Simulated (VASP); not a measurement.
## Rh: single point with PBEsol

The system is Rh.

```
CELL_PARAMETERS angstrom
0.00000 1.84450 1.87303
1.84450 0.00000 1.87303
1.84450 1.84450 0.00000
ATOMIC_POSITIONS crystal
Rh 0.00000 0.00000 0.00000
```

This cell differs from its parent crystal: strain -0.030 along x and y, -0.015 along z.

* Program: VASP 6.6.1
* Task: single point
* Functional: PBEsol
* Potentials or basis: VASP PAW PBE potentials, release 64 (Rh_pv)
* Cutoff: 500 eV
* k mesh: 22 × 22 × 22
* Occupations: gaussian, width 0.15 eV
* Spin: no spin polarisation
* Dipole correction: no
* Further INCAR settings: ALGO = Normal; EDIFF = 1e-06; NBANDS = 14

```yaml
Pressure: 19.9 GPa
Band_gap_on_the_k_mesh: zero (an odd number of electrons rules out a gap without spin polarisation)
```

Stress tensor (GPa, compression positive):
```
21.46  0.00  0.00
 0.00 21.46  0.00
 0.00  0.00 16.69
```

Levels at points of the mesh, in eV from the Fermi level:
| k point | band 3 | band 4 | band 5 | band 6 | band 7 | band 8 | band 9 | band 10 | band 11 | band 12 |
| --- | --- | --- | --- | --- | --- | --- | --- | --- | --- | --- |
| (0.00, 0.00, 0.00) | -46.46 | -8.63 | -3.60 | -3.42 | -3.42 | -1.22 | -0.99 | 15.85 | 20.15 | 21.39 |
| (0.50, 0.00, 0.00) | -46.58 | -6.83 | -3.66 | -3.47 | 0.58 | 0.62 | 0.71 | 9.41 | 15.38 | 20.16 |
| (0.50, 0.50, 0.00) | -46.79 | -7.10 | -6.69 | 0.66 | 1.13 | 1.13 | 3.06 | 12.94 | 13.88 | 13.88 |
| (0.50, 0.00, 0.50) | -46.81 | -7.11 | -6.70 | 0.64 | 1.06 | 1.23 | 3.41 | 13.39 | 13.49 | 13.69 |

Wall time 98 s on 1 thread of Intel Xeon 8481C, with other jobs on the host, peak memory 0.24 GiB.

Caveat: the cell differs from its parent crystal (strain -0.030 along x and y, -0.015 along z); the cell stands under pressure; the PAW data sets were made with another functional, which shifts forces and pressure a little.
